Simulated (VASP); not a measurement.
# GaSe4 (P-43m) in VASP: further runs

The runs below take GaSe4 through single point, relaxation of cell and atoms, with PBE.

Program: VASP 6.6.1. These are calculated values, not measurements. Logs are shortened: lines on timing, memory, paths and dates and some standing lists are left out, and cuts for length are marked.

**1. The cell of the first run**

Symmetry: P-43m, No. 215, cubic system. The conventional cell has a = 4.909 Å, b = 4.909 Å, c = 4.909 Å, α = 90.00°, β = 90.00°, γ = 90.00°. Within 3.2 Å of Ga (site symmetry -43m) lie 4 Se at 2.42 Å. Within 3.2 Å of Se (site symmetry 3m) lie 1 Ga at 2.42 Å and 3 Se at 2.99 Å.

The cell was generated, and may not be a known phase.

**2. Single point, PBE**

Input file INCAR:

```
PREC     = Accurate       # precision mode
ENCUT    = 500            # plane-wave cutoff, eV
EDIFF    = 1E-6           # SCF threshold, eV
ISMEAR   = 0              # smearing method
SIGMA    = 0.2            # smearing width, eV
LREAL    = False          # projectors in reciprocal space
LASPH    = True           # aspherical terms in the spheres
NELM     = 120            # most SCF steps
ALGO     = Normal         # electronic algorithm
ISIF     = 2              # what is computed and relaxed
LWAVE    = False          # write WAVECAR
LCHARG   = False          # write CHGCAR
GGA      = PE             # functional
NBANDS   = 26             # bands
GGA_COMPAT= False
```

Input file KPOINTS:

```
Automatic mesh
0
Gamma
  3 3 3
```

Input file POSCAR:

```
GaSe4
1.0
    4.9085379784      0.0000000000      0.0000000000
    0.0000000000      4.9085379784      0.0000000000
    0.0000000000      0.0000000000      4.9085379784
Ga Se
1 4
Direct
    0.0000000000      0.0000000000      0.0000000000
    0.2849037113      0.7150962887      0.7150962887
    0.7150962887      0.2849037113      0.7150962887
    0.7150962887      0.7150962887      0.2849037113
    0.2849037113      0.2849037113      0.2849037113
```

Potentials or basis: VASP PAW PBE potentials, release 64 (Ga_d, Se).

The run is started by

```console
$ cat potpaw_PBE.64/Ga_d/POTCAR potpaw_PBE.64/Se/POTCAR > POTCAR
$ mpirun -np 1 vasp_std > vasp.out
```

OUTCAR:

```text
PREC = Accurate
   ENCUT = 500
   EDIFF = 1E-6
   ISMEAR = 0
   LREAL = False
   LASPH = True
   NELM = 120
   ISIF = 2
   GGA = PE

 ion  position               nearest neighbor table
   1  0.000  0.000  0.000-   2 2.42   3 2.42   4 2.42   5 2.42
   2  0.285  0.715  0.715-   1 2.42
   3  0.715  0.285  0.715-   1 2.42
   4  0.715  0.715  0.285-   1 2.42
   5  0.285  0.285  0.285-   1 2.42

  LATTYP: Found a simple cubic cell.
 ALAT       =     4.9085379784

  Lattice vectors:

 A1 = (   4.9085379784,   0.0000000000,   0.0000000000)
 A2 = (   0.0000000000,   4.9085379784,   0.0000000000)
 A3 = (   0.0000000000,   0.0000000000,   4.9085379784)

Analysis of symmetry for initial positions (statically):
=====================================================================
 Subroutine PRICEL returns:
 Original cell was already a primitive cell.

 Routine SETGRP: Setting up the symmetry group for a
 simple cubic supercell.

 Subroutine GETGRP returns: Found 24 space group operations
 (whereof 24 operations were pure point group operations)
 out of a pool of 48 trial point group operations.

The static configuration has the point symmetry T_d .

Analysis of symmetry for dynamics (positions and initial velocities):
=====================================================================
 Subroutine PRICEL returns:
 Original cell was already a primitive cell.

 Routine SETGRP: Setting up the symmetry group for a
 simple cubic supercell.

 Subroutine GETGRP returns: Found 24 space group operations
 (whereof 24 operations were pure point group operations)
 out of a pool of 48 trial point group operations.

The dynamic configuration has the point symmetry T_d .

 Subroutine INISYM returns: Found 24 space group operations
 (whereof 24 operations are pure point group operations),
 and found     1 'primitive' translations

----------------------------------------------------------------------------------------

                                     Primitive cell

  volume of cell :     118.2651

  direct lattice vectors                    reciprocal lattice vectors
     4.908537978  0.000000000  0.000000000     0.203726650  0.000000000  0.000000000
     0.000000000  4.908537978  0.000000000     0.000000000  0.203726650  0.000000000
     0.000000000  0.000000000  4.908537978     0.000000000  0.000000000  0.203726650

  length of vectors
     4.908537978  4.908537978  4.908537978     0.203726650  0.203726650  0.203726650

  position of ions in fractional coordinates (direct lattice)
     0.000000000  0.000000000  0.000000000
     0.284903711  0.715096289  0.715096289
     0.715096289  0.284903711  0.715096289
     0.715096289  0.715096289  0.284903711
     0.284903711  0.284903711  0.284903711

  ion indices of the primitive-cell ions
   primitive index   ion index
                 1           1
                 2           2
                 3           3
                 4           4
                 5           5

----------------------------------------------------------------------------------------

 KPOINTS: Automatic mesh

Automatic generation of k-mesh.
 Grid dimensions read from file:
 generate k-points for:    3    3    3

 Generating k-lattice:

  Cartesian coordinates                     Fractional coordinates (reciprocal lattice)
     0.067908883  0.000000000  0.000000000     0.333333333  0.000000000  0.000000000
     0.000000000  0.067908883  0.000000000     0.000000000  0.333333333  0.000000000
     0.000000000  0.000000000  0.067908883     0.000000000  0.000000000  0.333333333

  Length of vectors
     0.067908883  0.067908883  0.067908883

  Shift w.r.t. Gamma in fractional coordinates (k-lattice)
     0.000000000  0.000000000  0.000000000

 Subroutine IBZKPT returns following result:
 ===========================================

 Found      4 irreducible k-points:

 Following reciprocal coordinates:
            Coordinates               Weight
  0.000000  0.000000  0.000000      1.000000
  0.333333  0.000000  0.000000      6.000000
  0.333333  0.333333  0.000000     12.000000
  0.333333  0.333333  0.333333      8.000000
   k-points           NKPTS =      4   k-points in BZ     NKDIM =      4   number of bands    NBANDS=     26
   number of dos      NEDOS =    301   number of ions     NIONS =      5
   total plane-waves  NPLWV =  46656
   dimension x,y,z NGX =    36 NGY =   36 NGZ =   36
   dimension x,y,z NGXF=    72 NGYF=   72 NGZF=   72
   ions per type =               1   4
   NGX,Y,Z   is equivalent  to a cutoff of  12.19, 12.19, 12.19 a.u.
   NGXF,Y,Z  is equivalent  to a cutoff of  24.39, 24.39, 24.39 a.u.
 SYSTEM =  unknown system
   PREC   = accura    normal or accurate (medium, high low for compatibility)
   ISTART =      0    job   : 0-new  1-cont  2-samecut
   ICHARG =      2    charge: 1-file 2-atom 10-const
   ISPIN  =      1    spin polarized calculation?
   LNONCOLLINEAR =      F non collinear calculations
   LSORBIT =      F    spin-orbit coupling
   LASPH  =      T    aspherical Exc in radial PAW
   ENCUT  =  500.0 eV  36.75 Ry    6.06 a.u.   8.95  8.95  8.95*2*pi/ulx,y,z
   NELM   =    120;   NELMIN=  2; NELMDL= -5     # of ELM steps
   EDIFF  = 0.1E-05   stopping-criterion for ELM
   LREAL  =      F    real-space projection
   EDIFFG = 0.1E-04   stopping-criterion for IOM
   NSW    =      0    number of steps for IOM
   IBRION =     -1    ionic relax: 0-MD 1-quasi-New 2-CG
   NFREE  =      0    steps in history (QN), initial steepest desc. (CG)
   ISIF   =      2    stress and relaxation
   ISYM   =      2    0-nonsym 1-usesym 2-fastsym
   POTIM  = 0.5000    time-step for ionic-motion
   TEBEG  =    0.0;   TEEND  =   0.0 temperature during run
   PSTRESS=    0.0 pullay stress
   NELECT =      37.0000    total number of electrons
   NUPDOWN=      -1.0000    fix difference up-down
   EMIN   =  10.00;   EMAX   =-10.00  energy-range for DOS
   EFERMI =   0.00;   METHOD = LEGACY
   ISMEAR =     0;   SIGMA  =   0.20  broadening in eV -4-tet -1-fermi 0-gaus
   EFERMI_NEDOS =   21; number of points for ismear=-14 and -15
   IALGO  =     38    algorithm
   IMIX   =      4    mixing-type and parameters
     AMIX     =   0.40;   BMIX     =  1.00
     AMIX_MAG =   1.60;   BMIX_MAG =  1.00
  volume/ion in A,a.u.               =      23.65       159.62
  Fermi-wavevector in a.u.,A,eV,Ry     =   1.111365  2.100175 16.804983  1.235131
  Thomas-Fermi vector in A             =   2.247927
   LORBIT       =      0    0 simple, 1 ext, 2 COOP (PROOUT), +10 PAW based schemes
   GGA     = PE    functional components
   LHFCALC =     F    Hartree Fock is set to
   AEXX    =    0.0000 exact exchange contribution
   IVDW    =     0    specifies the selected vdW correction
   LEPSILON=     F    determine dielectric tensor
   LRPA    =     F    only Hartree local field effects (RPA)
 non-spin polarized calculation
 Gauss-broadening in eV      SIGMA  =   0.20
  energy-cutoff  :      500.00
  volume of cell :      118.27
 maximum number of plane-waves:      3013
 NGX is ok and might be reduce to    36

 number of electron      37.0000017 magnetization

 Free energy of the ion-electron system (eV)
  ---------------------------------------------------
  ext. energy  EPLUGINS =         0.00000000
  ---------------------------------------------------
  free energy    TOTEN  =       -15.27384414 eV

  energy without entropy =      -15.17987509  energy(sigma->0) =      -15.22685961

 E-fermi :   3.1933     XC(G=0):  -9.7236

 val. band max:        3.1377981784   @ k =   0.3333   0.3333   0.3333
 cond. band min:       3.3654015955   @ k =   0.3333   0.3333   0.0000
 fundamental gap:      0.2276034170
 Fermi energy:         3.1933400275

 k-point     1 :       0.0000    0.0000    0.0000
  band No.  band energies     occupation
      1     -11.3472      2.00000
      2     -11.3472      2.00000
      3     -11.3472      2.00000
      4     -11.2127      2.00000
      5     -11.2127      2.00000
      6     -11.1177      2.00000
      7      -8.3747      2.00000
      8      -8.3747      2.00000
      9      -8.3747      2.00000
     10      -3.7461      2.00000
     11      -0.5973      2.00000
     12      -0.5973      2.00000
     13       1.0687      2.00000
     14       1.0687      2.00000
     15       1.0687      2.00000
     16       2.8414      1.98717
     17       2.8414      1.98717
     18       2.8414      1.98717
     19       4.3029      0.00000
     20       4.3029      0.00000
     21       4.3029      0.00000
     22       4.3856      0.00000
     23       7.2958      0.00000
     24       7.2958      0.00000
     25       7.2958      0.00000
     26       9.5127      0.00000

 k-point     2 :       0.3333    0.0000    0.0000
  band No.  band energies     occupation
      1     -11.4038      2.00000
      2     -11.3521      2.00000
      3     -11.3521      2.00000
      4     -11.2123      2.00000
      5     -11.2103      2.00000
      6     -10.6086      2.00000
      7      -9.2533      2.00000
      8      -8.3318      2.00000
      9      -8.3318      2.00000
     10      -2.7454      2.00000
     11      -0.5819      2.00000
     12      -0.1421      2.00000
     13       0.3382      2.00000
     14       0.7563      2.00000
     15       0.7563      2.00000
     16       1.7726      2.00000
     17       2.4820      2.00000
     18       2.8394      1.98769
     19       2.8394      1.98769
     20       3.8388      0.00001
     21       3.8388      0.00001
     22       6.6588      0.00000
     23       7.7860      0.00000
     24       8.9542      0.00000
     25       8.9542      0.00000
     26      10.4249      0.00000

 k-point     3 :       0.3333    0.3333    0.0000
  band No.  band energies     occupation
      1     -11.4081      2.00000
      2     -11.3595      2.00000
      3     -11.3588      2.00000
      4     -11.2110      2.00000
      5     -11.2076      2.00000
      6     -10.2124      2.00000
      7      -9.1564      2.00000
      8      -8.8222      2.00000
      9      -8.5063      2.00000
     10      -2.3999      2.00000
     11      -1.2380      2.00000
     12      -0.0357      2.00000
     13       0.0741      2.00000
     14       1.0425      2.00000
     15       1.0664      2.00000
     16       1.2033      2.00000
     17       2.2949      2.00000
     18       2.8041      1.99408
     19       2.8791      1.97371
     20       3.3654      0.22373
     21       4.4294      0.00000
     22       7.2156      0.00000
     23       8.7493      0.00000
     24       9.6490      0.00000
     25       9.6972      0.00000
     26      11.2405      0.00000

 k-point     4 :       0.3333    0.3333    0.3333
  band No.  band energies     occupation
      1     -11.3943      2.00000
      2     -11.3669      2.00000
      3     -11.3669      2.00000
      4     -11.2074      2.00000
      5     -11.2074      2.00000
      6      -9.9698      2.00000
      7      -9.1089      2.00000
      8      -8.7472      2.00000
      9      -8.7472      2.00000
     10      -3.3939      2.00000
     11      -1.1547      2.00000
     12      -1.1547      2.00000
     13      -0.6583      2.00000
     14       1.1173      2.00000
     15       2.2814      2.00000
     16       2.2814      2.00000
     17       3.1378      1.30549
     18       3.1378      1.30549
     19       3.8318      0.00001
     20       4.0066      0.00000
     21       4.0066      0.00000
     22       6.2389      0.00000
     23       9.3339      0.00000
     24       9.3339      0.00000
     25       9.3514      0.00000
     26      10.7694      0.00000

------------------------ aborting loop because EDIFF is reached ----------------------------------------

  FORCE on cell =-STRESS in cart. coord.  units (eV):
  Direction    XX          YY          ZZ          XY          YZ          ZX
  --------------------------------------------------------------------------------------
  -------------------------------------------------------------------------------------
  Total        0.1814971      0.1814971      0.1814971      0.0000000      0.0000000     -0.0000000
  in kB        2.4588033      2.4588033      2.4588033      0.0000000      0.0000000     -0.0000000
  external PRESSURE =       2.4588033 kB  Pullay stress =       0.0000000 kB

 VOLUME and BASIS-vectors are now :
 -----------------------------------------------------------------------------
  energy-cutoff  :      500.00
  volume of cell :      118.27
      direct lattice vectors                 reciprocal lattice vectors
     4.908537978  0.000000000  0.000000000     0.203726650  0.000000000  0.000000000
     0.000000000  4.908537978  0.000000000     0.000000000  0.203726650  0.000000000
     0.000000000  0.000000000  4.908537978     0.000000000  0.000000000  0.203726650

 POSITION                                       TOTAL-FORCE (eV/Angst)
 -----------------------------------------------------------------------------------
      0.00000      0.00000      0.00000        -0.000000     -0.000000      0.000000
      1.39846      3.51008      3.51008         0.059291     -0.059291     -0.059291
      3.51008      1.39846      3.51008        -0.059291      0.059291     -0.059291
      3.51008      3.51008      1.39846        -0.059291     -0.059291      0.059291
      1.39846      1.39846      1.39846         0.059291      0.059291      0.059291
 -----------------------------------------------------------------------------------
    total drift:                               -0.000000     -0.000000      0.000000

  FREE ENERGIE OF THE ION-ELECTRON SYSTEM (eV)
  ---------------------------------------------------
  free  energy   TOTEN  =       -15.2738441395 eV

  energy  without entropy=      -15.1798750872  energy(sigma->0) =      -15.22685961
```

It took 24 s on 1 thread of Intel Xeon 8481C, shared host; peak memory 0.2 GiB.

What came out:

- Free energy: -15.2738 eV
- Pressure: 0.2 GPa
- Largest force: 0.103 eV/Å
- Band gap on the k mesh: zero (an odd number of electrons rules out a gap without spin polarisation)

Forces on the atoms (eV/Å):
```
Ga   0.000  0.000  0.000
Se   0.059 -0.059 -0.059
Se  -0.059  0.059 -0.059
Se  -0.059 -0.059  0.059
Se   0.059  0.059  0.059
```

Caveat: the k points lie up to 0.43 Å⁻¹ apart, too coarse for converged energies and pressures of a metal; an odd number of electrons without spin polarisation forces a metal; a magnetic or distorted state may lie lower.

(Continued in part 2 of 2.)

The gap in the log of VASP goes by the Fermi energy; the results here count the filled bands.